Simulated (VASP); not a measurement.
Write the native input for VASP 6.6.1 that does the following.

```yaml
Task: single point
Functional: PBE
Dispersion: D3(BJ)
Potentials_or_basis: VASP PAW PBE potentials, release 64 (Sb, Ga_d, O, C)
Cutoff: 520 eV
k_mesh: 6 × 6 × 1
Occupations: gaussian, width 0.1 eV
Spin: no spin polarisation
Dipole_correction: yes
Further_INCAR_settings: ALGO = Normal; EDIFF = 1e-07; NBANDS = 32
```

The structure of Ga2Sb2CO lies in POSCAR:

```
Ga2Sb2CO
1.0
    4.3343814647      0.0000000000      0.0000000000
   -2.1671907324      3.7536844581      0.0000000000
    0.0000000000      0.0000000000     23.6197422994
Sb Ga O C
2 2 1 1
Direct
    0.0000000000      0.0000000000      0.1693498578
    0.3333333333      0.6666666667      0.3259656336
    0.3333333333      0.6666666667      0.2068080104
    0.6666666667      0.3333333333      0.3585874135
    1.3333333333      0.5555555556      0.5025347927
    1.3333333333      0.5555555556      0.5512228768
```

These files were run (other wordings do the same):

INCAR

```
SYSTEM = Ga2Sb2CO
PREC     = Accurate       ! precision mode
ENCUT    = 520            ! plane-wave cutoff, eV
EDIFF    = 1E-7           ! SCF threshold, eV
ISMEAR   = 0              ! smearing method
SIGMA    = 0.1            ! smearing width, eV
LREAL    = .FALSE.        ! projectors in reciprocal space
LASPH    = .TRUE.         ! aspherical terms in the spheres
NELM     = 100            ! most SCF steps
ALGO     = Normal         ! electronic algorithm
ISIF     = 2              ! what is computed and relaxed
LWAVE    = .FALSE.        ! write WAVECAR
LCHARG   = .FALSE.        ! write CHGCAR
LDIPOL   = .TRUE.       
IDIPOL   = 3            
DIPOL    = 0.5 0.5 0.352
GGA      = PE             ! functional
IVDW     = 12             ! dispersion correction
NBANDS   = 32             ! bands
```

KPOINTS

```
Automatic mesh
0
G
  6 6 1
  0 0 0
```

Potentials or basis: VASP PAW PBE potentials, release 64 (Sb, Ga_d, O, C).

Run with:

```bash
$ cat potpaw_PBE.64/Sb/POTCAR potpaw_PBE.64/Ga_d/POTCAR potpaw_PBE.64/O/POTCAR potpaw_PBE.64/C/POTCAR > POTCAR
$ mpirun -np 1 vasp_std > vasp.out
```

Results of the run:

The largest force is 0.697 eV/Å and the band gap on the k mesh is 0.03 eV (least direct gap 0.16 eV). The dispersion energy per atom is -0.164 eV.

Caveat: spin-orbit coupling is left out, which moves the levels of the heavy elements.

It took 9.6 min on 1 thread of Intel(R) Xeon(R) 6975P-C (Granite Rapids) (shared host), peak memory 0.63 GiB.
